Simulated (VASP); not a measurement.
A run of VASP 6.6.1 is set up as follows.

File INCAR:

```
SYSTEM = BaAlSiH
PREC = Accurate
ENCUT = 520
EDIFF = 1E-6
ISMEAR = 0
SIGMA = 0.05
LREAL = .False.
LASPH = .True.
NELM = 100
ALGO = Normal
ISIF = 2
LWAVE = .False.
LCHARG = .False.
NBANDS = 17
```

KPOINTS

```
regular mesh
0
Gamma
  9 9 6
  0 0 0
```

File POSCAR:

```
BaAlSiH
1.0
    4.3342275204      0.0000000000      0.0000000000
   -2.1671137602      3.7535511384      0.0000000000
    0.0000000000      0.0000000000      5.2625520000
Ba Al Si H
1 1 1 1
Direct
    1.0000000000      0.0000000000      0.0004360000
    0.6533459477      0.3066918953      0.4652480000
    0.3333333333      0.6666666667      0.5423070000
    0.6666666667      0.3333333333      0.1349100000
```

Potentials or basis: VASP PAW LDA potentials, release 64 (Ba_sv, Al, Si, H).

Launch:

```sh
$ cat potpaw_LDA.64/Ba_sv/POTCAR potpaw_LDA.64/Al/POTCAR potpaw_LDA.64/Si/POTCAR potpaw_LDA.64/H/POTCAR > POTCAR
$ mpirun -np 1 vasp_std > vasp.out
```

(1) Estimate the band gap on the k mesh.

(2) What does it give for the largest force?

(3) Predict the pressure.

## Answers

(1) 0.51 eV (least direct gap 1.14 eV).

(2) 0.821 eV/Å.

(3) -3.0 GPa.

Caveat: the cell differs from its parent crystal (all Al atoms moved -0.100 Å, as atom 2 along Cartesian [0 1 0]); spin-orbit coupling is left out, which moves the levels of the heavy elements.

The LDA single point behind this (4 atoms in its input) took 2.5 min of wall time on one MPI rank of Intel Xeon Platinum 8488C (Sapphire Rapids). The host was shared, so the time is rough.
